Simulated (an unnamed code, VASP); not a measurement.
TiNiS2 in VASP and in the unnamed code

```
CELL_PARAMETERS angstrom
5.98151 0.00000 -0.01823
0.00000 3.32659 0.00000
-1.24785 0.00000 6.13129
ATOMIC_POSITIONS crystal
Ti 0.65749 0.50000 0.98926
Ti 0.17643 0.00000 0.01135
Ni 0.75903 0.50000 0.43351
Ni 0.08830 0.00000 0.54262
S 0.55634 0.00000 0.24814
S 0.04749 0.50000 0.25380
S 0.43282 0.00000 0.75359
S 0.94876 0.50000 0.76773
```

Change from the starting cell: the structure that the rattled cell fell into.

Alike in both runs: functional PBE; k mesh 4 × 6 × 4; occupations gaussian, width 0.1 eV; no spin polarisation.

The unnamed code relaxed the structure, and its values are those at the end. VASP's run is a single point on that final structure, the one shown.

```csv
,VASP,unnamed code
version,VASP 6.6.1,unnamed code
potentials or method,"VASP PAW PBE potentials, release 64 (Ti_sv, Ni, S), cutoff 520 eV","scalar-relativistic, plane waves, PAW"
valence electrons in the cell,68,84
```

```csv
,VASP,unnamed code,unnamed code less VASP
gap on the k mesh at the Fermi level (eV),none,none,-
pressure (GPa),0.1,0.0,-0.07
rms of the force components (eV/Å),0.010,0.008,-0.0017
```

A gap of «none» marks a metal or a gap that the smearing closes. VASP's potentials hold 68 valence electrons a cell and the unnamed code's 84, so a difference there can come from the potentials and not from the codes.

How long it took:

|  | VASP | unnamed code |
| --- | --- | --- |
| wall time | not given | 174 s |
| run on | 1 core | 1 thread |
| processor | Intel Xeon 6975P-C (Granite Rapids) | Intel Xeon at 2.5 GHz (Skylake/Cascade Lake) |
| launch command | `mpirun -np 1 vasp_std > vasp.out` | `dft run input.yaml --threads 1 --pin off --max-ram 2560MiB --backend cpu --events-out ev --progress --plain --runs-dir out` |

Each run was timed once on a shared host, so it is rough. The unnamed code's time covers its whole relaxation, of 4 steps. The unnamed code was a development build. These times show the scale of the cost.
